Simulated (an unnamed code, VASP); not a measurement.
**Au in VASP and in the unnamed code**

```
CELL_PARAMETERS angstrom
-1.57222 1.65837 1.65837
1.65837 -1.57222 1.65837
1.65837 1.65837 -1.57222
ATOMIC_POSITIONS crystal
Au 0.00000 0.00000 0.00000
```

Alike in both runs: task single point; functional r2SCAN; k mesh 22 × 22 × 22; occupations gaussian, width 0.15 eV; no spin polarisation.

```csv
,VASP,unnamed code
version,VASP 6.6.1,unnamed code
potentials or method,"VASP PAW PBE potentials, release 64 (Au)","scalar-relativistic, plane waves, PAW"
plane-wave cutoff (eV),520,500
valence electrons in the cell,11,19
```

```tsv
	VASP	unnamed code	unnamed code less VASP
gap on the k mesh at the Fermi level (eV)	none	none	-
pressure (GPa)	-3.3	-3.5	-0.23
traceless stress, the component that is largest in VASP (GPa)	-1.34	-1.30	+0.038
```

VASP's potentials were made for PBE, not for r2SCAN. A gap of «none» marks a metal or a gap that the smearing closes. VASP's potentials hold 11 valence electrons a cell and the unnamed code's 19, so a difference there can come from the potentials and not from the codes.

Neither program's run includes spin-orbit coupling.

Cost of the runs:

|  | VASP | unnamed code |
| --- | --- | --- |
| wall time | not given | 32 s |
| run on | 1 core | 1 thread |
| processor | Intel Xeon 8259CL | AMD EPYC 7R43 (Zen 3) |
| launch command | `mpirun -np 1 vasp_std > vasp.out` | `dft run input.yaml --threads 1 --pin off --max-ram 2560MiB --backend cpu --events-out ev --progress --plain --runs-dir out` |

Each time is that of a single run on a shared host, so it is rough. A run may also have computed things that aren't shown. The unnamed code was a development build.
